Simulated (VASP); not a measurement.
# KSr3Mg (P6/mmm) in VASP: a series of runs

Runs on KSr3Mg. Level: PBE. Tasks: single point, relaxation of cell and atoms.

Everything below comes from runs of VASP 6.6.1. Logs are shortened: lines on timing, memory, paths and dates and some standing lists are left out, and cuts for length are marked.

## (1) The cell of the first run

It takes space group P6/mmm (No. 191, hexagonal). The conventional cell has a = 7.836 Å, b = 7.836 Å, c = 6.844 Å, α = 90.00°, β = 90.00°, γ = 120.00°. Within 4.5 Å of K (site symmetry 6/mmm) lie 2 Mg at 3.42 Å. Sr (site symmetry mmm) has 4 Sr at 3.92 Å and 2 Mg at 3.92 Å and 4 K at 5.20 Å within 5.3 Å. Mg (site symmetry 6/mmm) has 2 K at 3.42 Å and 6 Sr at 3.92 Å within 4.5 Å.

The cell was generated, and may not be a known phase.

## (2) Single point, PBE

INCAR

```
SYSTEM = KSr3Mg
PREC = Accurate ; ENCUT = 520
EDIFF = 1E-6 ; ISMEAR = 0
SIGMA = 0.1 ; LREAL = .False.
LASPH = .True. ; NELM = 100
ALGO = Fast ; ISIF = 2
LWAVE = .False. ; LCHARG = .False.
GGA = PE ; NBANDS = 28
```

KPOINTS

```
Automatic mesh
0
Gamma
  6 6 6
  0 0 0
```

POSCAR

```
KSr3Mg
1.0
    7.8361476651      0.0000000000      0.0000000000
   -3.9180738326      6.7863029458      0.0000000000
    0.0000000000      0.0000000000      6.8438831541
K Sr Mg
1 3 1
Direct
    0.0000000000      0.0000000000      0.0000000000
    0.5000000000      0.0000000000      0.5000000000
    0.0000000000      0.5000000000      0.5000000000
    0.5000000000      0.5000000000      0.5000000000
    0.0000000000      0.0000000000      0.5000000000
```

Potentials or basis: VASP PAW PBE potentials, release 64 (K_sv, Sr_sv, Mg).

Launch:

```sh
cat potpaw_PBE.64/K_sv/POTCAR potpaw_PBE.64/Sr_sv/POTCAR potpaw_PBE.64/Mg/POTCAR > POTCAR
mpirun -np 1 vasp_std > vasp.out
```

OUTCAR:

```text
SYSTEM = KSr3Mg
   PREC = Accurate
   ENCUT = 520
   EDIFF = 1E-6
   ISMEAR = 0
   LREAL = .False.
   LASPH = .True.
   NELM = 100
   ISIF = 2
   GGA = PE

 ion  position               nearest neighbor table
   1  0.000  0.000  0.000-   5 3.42   5 3.42
   2  0.500  0.000  0.500-   3 3.92   3 3.92   5 3.92   5 3.92   4 3.92   4 3.92
   3  0.000  0.500  0.500-   2 3.92   2 3.92   4 3.92   4 3.92   5 3.92   5 3.92
   4  0.500  0.500  0.500-   5 3.92   5 3.92   3 3.92   3 3.92   2 3.92   2 3.92
   5  0.000  0.000  0.500-   1 3.42   1 3.42   4 3.92   4 3.92   2 3.92   2 3.92   3 3.92   3 3.92

  LATTYP: Found a hexagonal cell.
 ALAT       =     7.8361476651
 C/A-ratio  =     0.8733734287

  Lattice vectors:

 A1 = (   7.8361476651,   0.0000000000,   0.0000000000)
 A2 = (  -3.9180738326,   6.7863029458,   0.0000000000)
 A3 = (   0.0000000000,   0.0000000000,   6.8438831541)

Analysis of symmetry for initial positions (statically):
=====================================================================
 Subroutine PRICEL returns:
 Original cell was already a primitive cell.

 Routine SETGRP: Setting up the symmetry group for a
 hexagonal supercell.

 Subroutine GETGRP returns: Found 24 space group operations
 (whereof 24 operations were pure point group operations)
 out of a pool of 24 trial point group operations.

The static configuration has the point symmetry D_6h.

Analysis of symmetry for dynamics (positions and initial velocities):
=====================================================================
 Subroutine PRICEL returns:
 Original cell was already a primitive cell.

 Routine SETGRP: Setting up the symmetry group for a
 hexagonal supercell.

 Subroutine GETGRP returns: Found 24 space group operations
 (whereof 24 operations were pure point group operations)
 out of a pool of 24 trial point group operations.

The dynamic configuration has the point symmetry D_6h.

 Subroutine INISYM returns: Found 24 space group operations
 (whereof 24 operations are pure point group operations),
 and found     1 'primitive' translations

----------------------------------------------------------------------------------------

                                     Primitive cell

  volume of cell :     363.9472
[... 94 lines left out ...]
   NELM   =    100;   NELMIN=  2; NELMDL= -5     # of ELM steps
   EDIFF  = 0.1E-05   stopping-criterion for ELM
   LREAL  =      F    real-space projection
   EDIFFG = 0.1E-04   stopping-criterion for IOM
   NSW    =      0    number of steps for IOM
   IBRION =     -1    ionic relax: 0-MD 1-quasi-New 2-CG
   NFREE  =      0    steps in history (QN), initial steepest desc. (CG)
   ISIF   =      2    stress and relaxation
   ISYM   =      2    0-nonsym 1-usesym 2-fastsym
   POTIM  = 0.5000    time-step for ionic-motion
   TEBEG  =    0.0;   TEEND  =   0.0 temperature during run
   PSTRESS=    0.0 pullay stress
   NELECT =      41.0000    total number of electrons
   NUPDOWN=      -1.0000    fix difference up-down
   EMIN   =  10.00;   EMAX   =-10.00  energy-range for DOS
   EFERMI =   0.00;   METHOD = LEGACY
   ISMEAR =     0;   SIGMA  =   0.10  broadening in eV -4-tet -1-fermi 0-gaus
   EFERMI_NEDOS =   21; number of points for ismear=-14 and -15
   IALGO  =     68    algorithm
   IMIX   =      4    mixing-type and parameters
     AMIX     =   0.40;   BMIX     =  1.00
     AMIX_MAG =   1.60;   BMIX_MAG =  1.00
  volume/ion in A,a.u.               =      72.79       491.21
  Fermi-wavevector in a.u.,A,eV,Ry     =   0.790660  1.494131  8.505598  0.625144
  Thomas-Fermi vector in A             =   1.896046
   LORBIT       =      0    0 simple, 1 ext, 2 COOP (PROOUT), +10 PAW based schemes
   GGA     = PE    functional components
   LHFCALC =     F    Hartree Fock is set to
   AEXX    =    0.0000 exact exchange contribution
   IVDW    =     0    specifies the selected vdW correction
   LEPSILON=     F    determine dielectric tensor
   LRPA    =     F    only Hartree local field effects (RPA)
 non-spin polarized calculation
 RMM-DIIS sequential band-by-band and
 Gauss-broadening in eV      SIGMA  =   0.10
  energy-cutoff  :      520.00
  volume of cell :      363.95
 maximum number of plane-waves:      9878
 NGX is ok and might be reduce to    60

 number of electron      41.0000001 magnetization

 Free energy of the ion-electron system (eV)
  ---------------------------------------------------
  ext. energy  EPLUGINS =         0.00000000
  ---------------------------------------------------
  free energy    TOTEN  =        -5.43376843 eV

  energy without entropy =       -5.40186686  energy(sigma->0) =       -5.41781765

 E-fermi :   0.1556     XC(G=0):  -5.9151

 val. band max:        0.1499558544   @ k =   0.0000   0.0000   0.1667
 cond. band min:       0.1682009566   @ k =   0.3333   0.3333   0.5000
 fundamental gap:      0.0182451023
 Fermi energy:         0.1555778742

 k-point     1 :       0.0000    0.0000    0.0000
  band No.  band energies     occupation
      1     -36.8732      2.00000
      2     -36.8518      2.00000
      3     -36.8518      2.00000
      4     -31.5950      2.00000
      5     -19.0075      2.00000
      6     -18.9425      2.00000
[... 733 lines left out ...]
     27       1.3551      0.00000
     28       1.9730      0.00000

 [... further k-points ...]

------------------------ aborting loop because EDIFF is reached ----------------------------------------

  FORCE on cell =-STRESS in cart. coord.  units (eV):
  Direction    XX          YY          ZZ          XY          YZ          ZX
  --------------------------------------------------------------------------------------
  -------------------------------------------------------------------------------------
  Total        0.0078693      0.0078693     -0.0526726     -0.0000000     -0.0000000     -0.0000000
  in kB        0.0346425      0.0346425     -0.2318768     -0.0000000     -0.0000000     -0.0000000
  external PRESSURE =      -0.0541973 kB  Pullay stress =       0.0000000 kB

 VOLUME and BASIS-vectors are now :
 -----------------------------------------------------------------------------
  energy-cutoff  :      520.00
  volume of cell :      363.95
      direct lattice vectors                 reciprocal lattice vectors
     7.836147665  0.000000000  0.000000000     0.127613726  0.073677819  0.000000000
    -3.918073833  6.786302946  0.000000000     0.000000000  0.147355638  0.000000000
     0.000000000  0.000000000  6.843883154     0.000000000  0.000000000  0.146115879

 POSITION                                       TOTAL-FORCE (eV/Angst)
 -----------------------------------------------------------------------------------
      0.00000      0.00000      0.00000         0.000000      0.000000      0.000000
      3.91807      0.00000      3.42194         0.000000      0.000000      0.000000
     -1.95904      3.39315      3.42194         0.000000      0.000000      0.000000
      1.95904      3.39315      3.42194        -0.000000      0.000000      0.000000
      0.00000      0.00000      3.42194         0.000000      0.000000      0.000000
 -----------------------------------------------------------------------------------
    total drift:                               -0.000000      0.000000      0.000000

  FREE ENERGIE OF THE ION-ELECTRON SYSTEM (eV)
  ---------------------------------------------------
  free  energy   TOTEN  =        -5.4337684269 eV

  energy  without entropy=       -5.4018668631  energy(sigma->0) =       -5.41781765
```

OSZICAR:

```text
N       E                     dE             d eps       ncg     rms          rms(c)
DAV:   1     0.290657084584E+03    0.29066E+03   -0.16758E+04  1640   0.115E+03
DAV:   2     0.223843983398E+02   -0.26827E+03   -0.26473E+03  1844   0.288E+02
DAV:   3    -0.396661137450E+01   -0.26351E+02   -0.26104E+02  2484   0.677E+01
DAV:   4    -0.567523893837E+01   -0.17086E+01   -0.16959E+01  2280   0.164E+01
[... 32 lines left out ...]
RMM:  37    -0.543376479106E+01   -0.11624E-05   -0.13469E-05  1018   0.647E-03    0.122E-02
RMM:  38    -0.543376594811E+01   -0.11571E-05   -0.12668E-05  1009   0.603E-03    0.130E-02
RMM:  39    -0.543376692852E+01   -0.98041E-06   -0.10947E-05   985   0.577E-03    0.133E-02
RMM:  40    -0.543376776279E+01   -0.83427E-06   -0.10134E-05   972   0.550E-03    0.135E-02
RMM:  41    -0.543376842695E+01   -0.66416E-06   -0.88811E-06   981   0.533E-03
   1 F= -.54337684E+01 E0= -.54178176E+01  d E =-.319016E-01
```

stdout:

```text
POSCAR found type information on POSCAR K SrMg
 POSCAR found :  3 types and       5 ions
 scaLAPACK will be used
 LDA part: xc-table for (Slater+PW92), standard interpolation
 POSCAR, INCAR and KPOINTS ok, starting setup
 FFT: planning ... GRIDC
 FFT: planning ... GRID_SOFT
 FFT: planning ... GRID
 WAVECAR not read
 entering main loop
WARNING in EDDRMM: call to ZHEGV failed, returncode =   8  4     26
WARNING in EDDRMM: call to ZHEGV failed, returncode =   6  3     19
```

Run time: 20 min. Hardware: 1 thread of Intel Xeon Platinum 8375C at 2.90GHz (Ice Lake), shared host; peak memory 0.65 GiB.

Results:

```yaml
Free_energy: -5.4338 eV
Pressure: 0.0 GPa
Band_gap_on_the_k_mesh: zero (an odd number of electrons rules out a gap without spin polarisation)
```

## (3) Relaxation of cell and atoms, PBE

This run uses another cell than the first one, of 73.63 Å³/atom.

INCAR

```
PREC = Accurate
ENCUT = 600
EDIFF = 1E-6
ISMEAR = 0
SIGMA = 0.1
LREAL = False
LASPH = True
NELM = 100
ALGO = Fast
ISIF = 3
LWAVE = False
LCHARG = False
GGA = PE
IBRION = 2
NSW = 100
EDIFFG = -0.01
```

KPOINTS

```
Automatic mesh
0
Gamma
  6 6 6
```

POSCAR, as its differences from that of step 2:

```diff
@@ -2,5 +2,5 @@
 1.0
-    7.8361476651      0.0000000000      0.0000000000
-   -3.9180738326      6.7863029458      0.0000000000
-    0.0000000000      0.0000000000      6.8438831541
+    7.8741769246      0.0000000000      0.0000000000
+   -3.9370884623      6.8192372506      0.0000000000
+    0.0000000000      0.0000000000      6.8560411662
 K Sr Mg
```

Potentials or basis: VASP PAW PBE potentials, release 64 (K_sv, Sr_sv, Mg).

Launch:

```sh
cat potpaw_PBE.64/K_sv/POTCAR potpaw_PBE.64/Sr_sv/POTCAR potpaw_PBE.64/Mg/POTCAR > POTCAR
mpirun -np 1 vasp_std > vasp.out
```

It took 36 min on 1 thread of Intel Xeon Platinum 8375C at 2.90GHz (Ice Lake), shared host; peak memory 0.82 GiB.

Results (log left out):

```
Free energy                           : -5.4338 eV
Relaxed volume                        : 72.94 Å³/atom
Relaxed cell                          : a = 7.842 Å, b = 7.842 Å, c = 6.847 Å, α = 90.00°, β = 90.00°, γ = 120.00°
Space group after relaxing (to 0.1 Å) : P6/mmm (No. 191)
Energy gained by relaxing             : 0.2 meV/atom
Ionic steps                           : 5
Pressure after relaxing               : 0.0 GPa
Band gap on the k mesh                : zero (an odd number of electrons rules out a gap without spin polarisation)
```

Step by step:
| step | energy change (eV) | largest force (eV/Å) | pressure (GPa) | volume (Å³) |
| --- | --- | --- | --- | --- |
| 1 | 0.0000 | 0.0000 | -0.08 | 368.14 |
| 2 | -0.0009 | 0.0000 | -0.01 | 366.19 |
| 3 | -0.0009 | 0.0000 | -0.04 | 365.97 |
| 4 | -0.0010 | 0.0000 | -0.03 | 365.55 |
| 5 | -0.0011 | 0.0000 | -0.01 | 364.70 |

Final structure:
```
K Sr Mg
1.0
     7.84235    0.00000    0.00000
    -3.92118    6.79168    0.00000
     0.00000    0.00000    6.84712
K Sr Mg
1 3 1
Cartesian
  0.0000 0.0000 0.0000
  3.9212 0.0000 3.4236
  -1.9606 3.3958 3.4236
  1.9606 3.3958 3.4236
  0.0000 0.0000 3.4236
```

Levels at points of the mesh, in eV from the Fermi level:
```
           k point  band 16  band 17  band 18  band 19  band 20  band 21  band 22  band 23  band 24
(0.00, 0.00, 0.00)   -15.24    -3.47    -1.38    -0.05    -0.05     0.17     0.18     0.18     0.50
(0.50, 0.00, 0.00)   -15.24    -2.85    -2.11    -0.64    -0.63     0.28     0.40     0.81     0.91
(0.00, 0.00, 0.50)   -15.24    -3.24    -1.22    -0.99     0.12     0.12     0.26     0.26     0.34
(0.50, 0.00, 0.50)   -15.24    -2.59    -1.91    -0.66    -0.52    -0.31    -0.11     0.29     0.38
```

The gap in the log of VASP goes by the Fermi energy; the results here count the filled bands.